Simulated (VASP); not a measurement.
Write the native input for VASP 6.6.1 that does the following.

```
Task                   : single point
Functional             : PBE
Dispersion             : D3(BJ)
Potentials or basis    : VASP PAW PBE potentials, release 64 (W_sv, Te)
Cutoff                 : 400 eV
k mesh                 : 9 × 9 × 1
Occupations            : gaussian, width 0.02 eV
Spin                   : no spin polarisation
Dipole correction      : yes
Further INCAR settings : ALGO = Normal; EDIFF = 1e-06; NBANDS = 20; NELMDL = -8
```

The structure of Te2W lies in POSCAR:

```
Te2W
1.0
    3.6270000000      0.0000000000      0.0000000000
   -1.8135000000      3.1410741395      0.0000000000
    0.0000000000      0.0000000000     32.0000000000
W Te
1 2
Direct
    0.0000000000      0.0000000000      0.5000000000
    0.3333333333      0.6666666667      0.5607031250
    0.3333333333      0.6666666667      0.4392968750
```

These files were run (other wordings do the same):

INCAR

```
PREC = Accurate
ENCUT = 400
EDIFF = 1E-6
ISMEAR = 0
SIGMA = 0.02
LREAL = F
LASPH = T
NELM = 120
ALGO = Normal
ISIF = 2
LWAVE = F
LCHARG = T
LDIPOL = T
IDIPOL = 3
DIPOL = 0.5 0.5 0.500
GGA = PE
IVDW = 12
LELF = T
LVHAR = T
LVACPOTAV = T
NBANDS = 20
GGA_COMPAT = F
NELMDL = -8
```

KPOINTS

```
regular mesh
0
Gamma
  9 9 1
```

Potentials or basis: VASP PAW PBE potentials, release 64 (W_sv, Te).

The run is started by

```sh
$ cat potpaw_PBE.64/W_sv/POTCAR potpaw_PBE.64/Te/POTCAR > POTCAR
$ mpirun -np 1 vasp_std > vasp.out
```

Results of the run:

```yaml
Largest_force: 1.896 eV/Å
Band_gap_on_the_k_mesh: 1.08 eV (least direct gap 1.09 eV)
Dispersion_energy_per_atom: -0.354 eV
```

Caveat: spin-orbit coupling is left out, which moves the levels of the heavy elements.

Wall time 110 s on 1 thread of Intel Xeon 8481C, on a shared host, peak memory 0.35 GiB.
